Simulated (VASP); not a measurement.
Si2Sn5, 7 atoms in the cell. The structure is tetragonal, space group I4/mmm (No. 139). The conventional cell has a = 8.022 Å, b = 8.022 Å, c = 5.377 Å, α = 90.00°, β = 90.00°, γ = 90.00°. Within 3.5 Å of Si (site symmetry mmm) lie 2 Si at 2.69 Å and 4 Sn at 2.89 Å. Sn (site symmetry m2m) has 6 Si at 2.89 to 3.95 Å and 7 Sn at 2.92 to 3.51 Å within 4.0 Å. Sn (site symmetry 4/mmm) has 12 Sn at 3.41 to 3.51 Å and 4 Si at 4.01 Å within 4.5 Å. The cell was generated, and may not be a known phase.

```yaml
Program: VASP 6.6.1
Task: relaxation of cell and atoms
Functional: PBE
Potentials_or_basis: VASP PAW PBE potentials, release 64 (Si, Sn_d)
Cutoff: 600 eV
k_mesh: 8 × 8 × 8
Occupations: gaussian, width 0.1 eV
Spin: no spin polarisation
Dipole_correction: no
Further_INCAR_settings: ALGO = Fast; EDIFF = 1e-06; IBRION = 2; EDIFFG = -0.01; NSW = 100; ISIF = 3
```

Potentials or basis: VASP PAW PBE potentials, release 64 (Si, Sn_d).

Command:

```console
$ cat potpaw_PBE.64/Si/POTCAR potpaw_PBE.64/Sn_d/POTCAR > POTCAR
$ mpirun -np 1 vasp_std > vasp.out
```

Hardware: 1 thread of Oxide Virtual Turin-like Processor (shared host).

Question: How long does it take, and how much memory?

Answer: It took 96 min on 1 thread of Oxide Virtual Turin-like Processor (shared host), peak memory 0.62 GiB. Counts: scf iterations 105, k points 59, ion steps 12.
